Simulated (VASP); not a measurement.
Te:

```
Te
1.0
     4.29663    0.00000    0.00000
    -2.14832    3.72099    0.00000
     0.00000    0.00000    5.90411
Te
3
Direct
  0.28554 0.00000 0.33333
  0.00000 0.28554 0.66667
  0.71446 0.71446 0.00000
```

Base run:

- Program: VASP 6.6.1
- Functional: LDA
- Potentials or basis: VASP PAW LDA potentials, release 64 (Te)
- Cutoff: 500 eV
- k mesh: 9 × 9 × 6
- Occupations: gaussian, width 1 eV
- Spin: no spin polarisation

Its results: band gap on the k mesh 0.02 eV; pressure 0.7 GPa; largest force 0.361 eV/Å.

Problem. The run is repeated on the same cell with these changes: occupations from gaussian, width 1 eV to gaussian, width 0.6 eV. What comes out?

Solution. Band gap on the k mesh 0.01 eV; pressure 0.2 GPa; largest force 0.165 eV/Å.

Caveats: the smearing spreads over this small gap; so wide a smearing shifts energies and pressures; spin-orbit coupling is left out, which moves the levels of the heavy elements.

A k mesh can miss the band edges.

Run times: of two timed runs behind this (LDA single point; inputs of 3 atoms), the shorter took 73 s of wall time and the longer 76 s, on one MPI rank of Intel Xeon 8481C. Launch command: `mpirun -np 1 vasp_std > vasp.out`. The hosts were shared with other jobs, which can slow a run.
